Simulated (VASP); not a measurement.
# In15FeP16 (a cell with a defect) in VASP: electric field gradients with PBE

Aim: the electric field gradients of In15FeP16 (a cell with a defect) with PBE.

Program: VASP 6.6.1. These are calculated values, not measurements. Logs are shortened: lines on timing, memory, paths and dates and some standing lists are left out, and cuts for length are marked.

**1. The cell of the first run**

The cell holds a defect, 32 atoms: a = 10.233 Å, b = 10.233 Å, c = 10.233 Å, α = 109.47°, β = 109.47°, γ = 109.47°.

**2. Electric field gradients, PBE, collinear spin, ferromagnetic start**

File INCAR:

```
SYSTEM = In15FeP16
PREC = Accurate
ENCUT = 520
EDIFF = 1E-8
ISMEAR = 0
SIGMA = 0.01
LREAL = .False.
LASPH = .True.
NELM = 200
ALGO = Normal
ISIF = 2
LWAVE = .False.
LCHARG = .False.
ISPIN = 2
MAGMOM = 0.01 0.01 0.01 0.01 0.01 0.01 0 0.01 0.01 0.01 0.01 0.01 0 0.01 0 2.53 0.01 0 0.01 0.01 0 0 0.01 0.01 0.01 0.01 0 0.01 0.01 0.01 0.01 0.01
LORBIT = 11
NUPDOWN = 3.0
LMAXMIX = 4
GGA = PE
LEFG = .True.
NBANDS = 168
GGA_COMPAT = .False.
```

File KPOINTS:

```
Automatic mesh
0
Gamma
  1 1 1
  0.25 0.25 0.25
```

File POSCAR:

```
In15FeP16
1.0
   -5.9082634705      5.9082634705     -5.9082634705
    5.9082634705      5.9082634705      5.9082634705
    5.9082634705     -5.9082634705     -5.9082634705
In Fe P
15 1 16
Direct
    0.0050943498      0.0050943498      0.0075693066
    0.0024749569      0.2500000000      0.7449056502
    0.0024749569      0.4949056502      0.5000000000
    0.0050943498      0.7575693066      0.2550943498
    0.2500000000      0.0024749569      0.7449056502
    0.2500000000      0.4949056502      0.2524749569
    0.2500000000      0.7500000000      0.0000000000
    0.4949056502      0.0024749569      0.5000000000
    0.4949056502      0.2500000000      0.2524749569
    0.4975250431      0.4975250431     -0.0075693066
    0.4975250431      0.7424306934      0.7475250431
    0.7575693066      0.0050943498      0.2550943498
    0.7500000000      0.2500000000      0.0000000000
    0.7424306934      0.4975250431      0.7475250431
    0.7500000000      0.7500000000      0.5000000000
    0.2500000000      0.2500000000      0.5000000000
    0.0010196313      0.0010196313      0.7520303568
    0.0263487792      0.2500000000      0.5000000000
    0.0010196313      0.5020303568      0.2510196313
   -0.0020303568      0.7489892745     -0.0010107255
    0.2500000000      0.0263487792      0.5000000000
    0.2500000000      0.2500000000      0.2763487792
    0.2500000000      0.4989803687      0.0010107255
    0.2500000000      0.7510107255      0.7489803687
    0.5020303568      0.0010196313      0.2510196313
    0.4989803687      0.2500000000      0.0010107255
    0.4736512208      0.4736512208      0.7236512208
    0.4989803687      0.7510107255      0.5000000000
    0.7489892745     -0.0020303568     -0.0010107255
    0.7510107255      0.2500000000      0.7489803687
    0.7510107255      0.4989803687      0.5000000000
    0.7489892745      0.7489892745      0.2479696432
```

Potentials or basis: VASP PAW PBE potentials, release 64 (In_d, Fe, P).

Run with:

```bash
> cat potpaw_PBE.64/In_d/POTCAR potpaw_PBE.64/Fe/POTCAR potpaw_PBE.64/P/POTCAR > POTCAR
> mpirun -np 1 vasp_std > vasp.out
```

OUTCAR:

```text
SYSTEM = In15FeP16
   PREC = Accurate
   ENCUT = 520
   EDIFF = 1E-8
   ISMEAR = 0
   LREAL = .False.
   LASPH = .True.
   NELM = 200
   ISIF = 2
   ISPIN = 2
   LORBIT = 11
   NUPDOWN = 3.0
   GGA = PE

 ion  position               nearest neighbor table
   1  0.005  0.005  0.008-  20 2.57  29 2.57  17 2.59  22 2.60
   2  0.002  0.250  0.745-  17 2.57  23 2.57  30 2.59  18 2.60
   3  0.002  0.495  0.500-  19 2.57  24 2.57  31 2.59  18 2.60
   4  0.005  0.758  0.255-  20 2.57  32 2.57  19 2.59  21 2.60
   5  0.250  0.002  0.745-  17 2.57  26 2.57  24 2.59  21 2.60
   6  0.250  0.495  0.252-  19 2.57  28 2.57  23 2.59  22 2.60
[... 24 lines left out ...]
  31  0.751  0.499  0.500-  14 2.57   9 2.57  15 2.57   3 2.59
  32  0.749  0.749  0.248-   4 2.57  12 2.57  15 2.57  10 2.59

  LATTYP: Found a body centered cubic cell.
 ALAT       =    11.8165269410

  Lattice vectors:

 A1 = (  -5.9082634705,   5.9082634705,  -5.9082634705)
 A2 = (   5.9082634705,   5.9082634705,   5.9082634705)
 A3 = (   5.9082634705,  -5.9082634705,  -5.9082634705)

Analysis of symmetry for initial positions (statically):
=====================================================================
 Subroutine PRICEL returns:
 Original cell was already a primitive cell.

 Routine SETGRP: Setting up the symmetry group for a
 body centered cubic supercell.

 Subroutine GETGRP returns: Found 24 space group operations
 (whereof  2 operations were pure point group operations)
 out of a pool of 48 trial point group operations.

The static configuration has the point symmetry C_1h.
 The point group associated with its full space group is T_d .

Analysis of symmetry for dynamics (positions and initial velocities):
=====================================================================
 Subroutine PRICEL returns:
 Original cell was already a primitive cell.

 Routine SETGRP: Setting up the symmetry group for a
 body centered cubic supercell.

 Subroutine GETGRP returns: Found 24 space group operations
 (whereof  2 operations were pure point group operations)
 out of a pool of 48 trial point group operations.

The dynamic configuration has the point symmetry C_1h.
 The point group associated with its full space group is T_d .

Analysis of structural, dynamic, and magnetic symmetry:
=====================================================================
 Subroutine PRICEL returns:
 Original cell was already a primitive cell.

 Routine SETGRP: Setting up the symmetry group for a
 body centered cubic supercell.

 Subroutine GETGRP returns: Found 24 space group operations
 (whereof  2 operations were pure point group operations)
 out of a pool of 48 trial point group operations.

The overall configuration has the point symmetry C_1h.
 The point group associated with its full space group is T_d .

 Subroutine INISYM returns: Found 24 space group operations
 (whereof  2 operations are pure point group operations),
 and found     1 'primitive' translations

----------------------------------------------------------------------------------------

                                     Primitive cell

  volume of cell :     824.9727

  direct lattice vectors                    reciprocal lattice vectors
    -5.908263470  5.908263470 -5.908263470     0.000000000  0.084627235 -0.084627235
     5.908263470  5.908263470  5.908263470     0.084627235  0.084627235  0.000000000
     5.908263470 -5.908263470 -5.908263470     0.084627235  0.000000000 -0.084627235

  length of vectors
    10.233412515 10.233412515 10.233412515     0.119680983  0.119680983  0.119680983

  position of ions in fractional coordinates (direct lattice)
     0.005094350  0.005094350  0.007569307
     0.002474957  0.250000000  0.744905650
     0.002474957  0.494905650  0.500000000
     0.005094350  0.757569307  0.255094350
[... 151 lines left out ...]

 Free energy of the ion-electron system (eV)
  ---------------------------------------------------
  ext. energy  EPLUGINS =         0.00000000
  ---------------------------------------------------
  free energy    TOTEN  =      -137.12579387 eV

  energy without entropy =     -137.11243887  energy(sigma->0) =     -137.11911637

 E-fermi :   5.0724     XC(G=0):  -9.1349

 val. band max:        5.0723797817   @ k =   0.2500   0.2500   0.2500
 cond. band min:       5.0724137883   @ k =   0.2500   0.2500   0.2500
 fundamental gap:      0.0000340066
 Fermi energy:         4.9187454186

 spin component 1

 k-point     1 :       0.2500    0.2500    0.2500
  band No.  band energies     occupation
      1      -9.5558      1.00000
      2      -9.5558      1.00000
      3      -9.5558      1.00000
      4      -9.5549      1.00000
      5      -9.5549      1.00000
      6      -9.5542      1.00000
[... 145 lines left out ...]
    152       7.3147      0.00000
    153       7.3147      0.00000
 Fermi energy:         5.0723967850

 spin component 2

 k-point     1 :       0.2500    0.2500    0.2500
  band No.  band energies     occupation
      1      -9.5532      1.00000
      2      -9.5532      1.00000
      3      -9.5532      1.00000
      4      -9.5524      1.00000
      5      -9.5524      1.00000
      6      -9.5516      1.00000
[... 145 lines left out ...]
    152       7.3644      0.00000
    153       7.3644      0.00000
 [bands above 153 left out]

------------------------ aborting loop because EDIFF is reached ----------------------------------------

  FORCE on cell =-STRESS in cart. coord.  units (eV):
  Direction    XX          YY          ZZ          XY          YZ          ZX
  --------------------------------------------------------------------------------------
  -------------------------------------------------------------------------------------
  Total        1.2710085      1.2710085      1.2710085      0.0000000     -0.0000000     -0.0000000
  in kB        2.4684224      2.4684224      2.4684224      0.0000000     -0.0000000     -0.0000000
  external PRESSURE =       2.4684224 kB  Pullay stress =       0.0000000 kB

 VOLUME and BASIS-vectors are now :
 -----------------------------------------------------------------------------
  energy-cutoff  :      520.00
  volume of cell :      824.97
      direct lattice vectors                 reciprocal lattice vectors
    -5.908263470  5.908263470 -5.908263470     0.000000000  0.084627235 -0.084627235
     5.908263470  5.908263470  5.908263470     0.084627235  0.084627235  0.000000000
     5.908263470 -5.908263470 -5.908263470     0.084627235  0.000000000 -0.084627235

 POSITION                                       TOTAL-FORCE (eV/Angst)
 -----------------------------------------------------------------------------------
      0.04472      0.01548     -0.04472        -0.000184      0.001766      0.000184
      5.86354     -2.90941     -2.93866         0.000184     -0.000184      0.001766
      5.86354     -0.01548     -0.04472         0.000184     -0.001766      0.000184
      5.95298      2.99885      2.93866        -0.000184     -0.000184     -0.001766
      2.93866     -2.90941     -5.86354        -0.001766     -0.000184     -0.000184
      2.93866      2.90941     -0.04472        -0.001766      0.000184      0.000184
[... 24 lines left out ...]
      1.46507      4.43114     -4.44319        -0.013430      0.010561     -0.013430
      1.46507      7.38538     -1.46507        -0.013430     -0.010561      0.013430
 -----------------------------------------------------------------------------------
    total drift:                                0.000028      0.000044     -0.000028

  FREE ENERGIE OF THE ION-ELECTRON SYSTEM (eV)
  ---------------------------------------------------
  free  energy   TOTEN  =      -137.1257938666 eV

  energy  without entropy=     -137.1124388711  energy(sigma->0) =     -137.11911637

 Electric field gradients (V/A^2)
---------------------------------------------------------------------
 ion       V_xx      V_yy      V_zz      V_xy      V_xz      V_yz
---------------------------------------------------------------------
   1      -4.972     9.943    -4.972    -2.102    -9.018     2.102
   2      -4.972    -4.972     9.944    -9.020     2.102    -2.100
   3      -4.972     9.944    -4.972    -2.102     9.020    -2.100
   4      -4.972    -4.972     9.943     9.018     2.102     2.102
   5       9.944    -4.972    -4.972     2.100     2.102     9.020
   6       9.944    -4.972    -4.972    -2.102    -2.100     9.020
[... 24 lines left out ...]
  31       1.879    -3.757     1.878    -3.108     8.960    -3.109
  32       1.878    -3.757     1.878     3.109    -8.960    -3.109
---------------------------------------------------------------------

 Electric field gradients after diagonalization (V/A^2)
 (convention: |V_zz| > |V_xx| > |V_yy|)
----------------------------------------------------------------------
 ion       V_xx      V_yy      V_zz     asymmetry (V_yy - V_xx)/ V_zz
----------------------------------------------------------------------
   1      11.182     2.808   -13.989       0.599
   2      11.181     2.810   -13.991       0.598
   3      11.181     2.810   -13.991       0.598
   4      11.182     2.808   -13.989       0.599
   5      11.181     2.810   -13.991       0.598
   6      11.181     2.810   -13.991       0.598
[... 24 lines left out ...]
  31      -7.081    -4.979    12.060       0.174
  32      -7.082    -4.978    12.061       0.174
----------------------------------------------------------------------

           NMR quadrupolar parameters

 Cq : quadrupolar parameter    Cq=e*Q*V_zz/h
 eta: asymmetry parameters     (V_yy - V_xx)/ V_zz
 Q  : nuclear electric quadrupole moment in mb (millibarn)
----------------------------------------------------------------------
 ion       Cq(MHz)       eta       Q (mb)
----------------------------------------------------------------------
   1      -0.034       0.599       1.000
   2      -0.034       0.598       1.000
   3      -0.034       0.598       1.000
   4      -0.034       0.599       1.000
   5      -0.034       0.598       1.000
   6      -0.034       0.598       1.000
[... 24 lines left out ...]
  31       0.029       0.174       1.000
  32       0.029       0.174       1.000
----------------------------------------------------------------------

 total charge

# of ion       s       p       d       tot
------------------------------------------
    1        0.825   0.718   9.894  11.437
    2        0.825   0.718   9.894  11.437
    3        0.825   0.718   9.894  11.437
    4        0.825   0.718   9.894  11.437
    5        0.825   0.718   9.894  11.437
    6        0.825   0.718   9.894  11.437
[... 24 lines left out ...]
   31        1.027   1.483   0.000   2.511
   32        1.027   1.483   0.000   2.511
--------------------------------------------------
tot         29.260  34.889 154.636 218.784

 magnetization (x)

# of ion       s       p       d       tot
------------------------------------------
    1        0.003   0.006   0.001   0.010
    2        0.003   0.006   0.001   0.010
    3        0.003   0.006   0.001   0.010
    4        0.003   0.006   0.001   0.010
    5        0.003   0.006   0.001   0.010
    6        0.003   0.006   0.001   0.010
[... 24 lines left out ...]
   31        0.001   0.008   0.000   0.009
   32        0.001   0.008   0.000   0.009
--------------------------------------------------
tot          0.070   0.199   2.336   2.606
```

It took 30 min on 1 thread of Intel Xeon Platinum 8175M at 2.50GHz (Skylake/Cascade Lake), shared host; peak memory 1.5 GiB.

Results:

* Free energy: -137.1258 eV
* Pressure: 0.2 GPa
* Largest force: 0.029 eV/Å
* Net moment: 3.00 μB per cell
* Site moments: In +0.01, +0.00 (each value once); Fe +2.40; P +0.01, -0.00 (each value once) μB
* Largest electric field gradient by atom: In -14.0, -2.3 (each value once); Fe +0.0; P +12.1, -16.5 (each value once) V/Å²
* Valence electrons inside the program's atomic spheres: In 11.44; Fe 7.12; P 2.51, 2.49 (each value once)

Forces in eV/Å, atoms in the order of the input:
```
In   0.000  0.002  0.000
In   0.000  0.000  0.002
In   0.000 -0.002  0.000
In   0.000  0.000 -0.002
In  -0.002  0.000  0.000
In  -0.002  0.000  0.000
In   0.000  0.000  0.000
In   0.000 -0.002  0.000
In   0.000  0.000  0.002
In   0.000  0.002  0.000
In   0.000  0.000 -0.002
In   0.002  0.000  0.000
In   0.000  0.000  0.000
In   0.002  0.000  0.000
In   0.000  0.000  0.000
Fe   0.000  0.000  0.000
P    0.013 -0.011 -0.013
P    0.017 -0.017  0.017
P    0.013  0.013  0.011
P   -0.011 -0.013  0.013
P   -0.017 -0.017 -0.017
P   -0.017  0.017  0.017
P    0.011 -0.013 -0.013
P    0.011  0.013  0.013
P   -0.011  0.013 -0.013
P    0.013 -0.013 -0.011
P    0.017  0.017 -0.017
P    0.013  0.011  0.013
P   -0.013 -0.013  0.011
P   -0.013  0.013 -0.011
P   -0.013  0.011 -0.013
P   -0.013 -0.011  0.013
```

Electric field gradients, principal values (V/Å²):
| atom | least | middle | greatest (by size) |
| --- | --- | --- | --- |
| 1 In | 2.808 | 11.182 | -13.989 |
| 2 In | 2.810 | 11.181 | -13.991 |
| 3 In | 2.810 | 11.181 | -13.991 |
| 4 In | 2.808 | 11.182 | -13.989 |
| 5 In | 2.810 | 11.181 | -13.991 |
| 6 In | 2.810 | 11.181 | -13.991 |
| 7 In | 1.132 | 1.135 | -2.267 |
| 8 In | 2.810 | 11.181 | -13.991 |
| 9 In | 2.810 | 11.181 | -13.991 |
| 10 In | 2.809 | 11.180 | -13.990 |
| 11 In | 2.809 | 11.180 | -13.990 |
| 12 In | 2.808 | 11.182 | -13.989 |
| 13 In | 1.132 | 1.135 | -2.267 |
| 14 In | 2.809 | 11.180 | -13.990 |
| 15 In | 1.132 | 1.135 | -2.267 |
| 16 Fe | -0.001 | -0.001 | 0.002 |
| 17 P | -4.978 | -7.082 | 12.060 |
| 18 P | 8.255 | 8.256 | -16.510 |
| 19 P | -4.978 | -7.082 | 12.060 |
| 20 P | -4.978 | -7.082 | 12.061 |
| 21 P | 8.255 | 8.256 | -16.510 |
| 22 P | 8.255 | 8.256 | -16.510 |
| 23 P | -4.979 | -7.081 | 12.060 |
| 24 P | -4.979 | -7.081 | 12.060 |
| 25 P | -4.978 | -7.082 | 12.060 |
| 26 P | -4.979 | -7.081 | 12.060 |
| 27 P | 8.255 | 8.255 | -16.509 |
| 28 P | -4.979 | -7.081 | 12.060 |
| 29 P | -4.978 | -7.082 | 12.061 |
| 30 P | -4.979 | -7.081 | 12.060 |
| 31 P | -4.979 | -7.081 | 12.060 |
| 32 P | -4.978 | -7.082 | 12.061 |

Caveat: the k points lie up to 0.75 Å⁻¹ apart; without QUAD_EFG the Cq values of the log hold for a quadrupole moment of 1 mb, not for the nuclei; spin-orbit coupling is left out, which moves the levels of the heavy elements; the total moment is fixed, so each spin has its own Fermi level and the state may be an excited one.
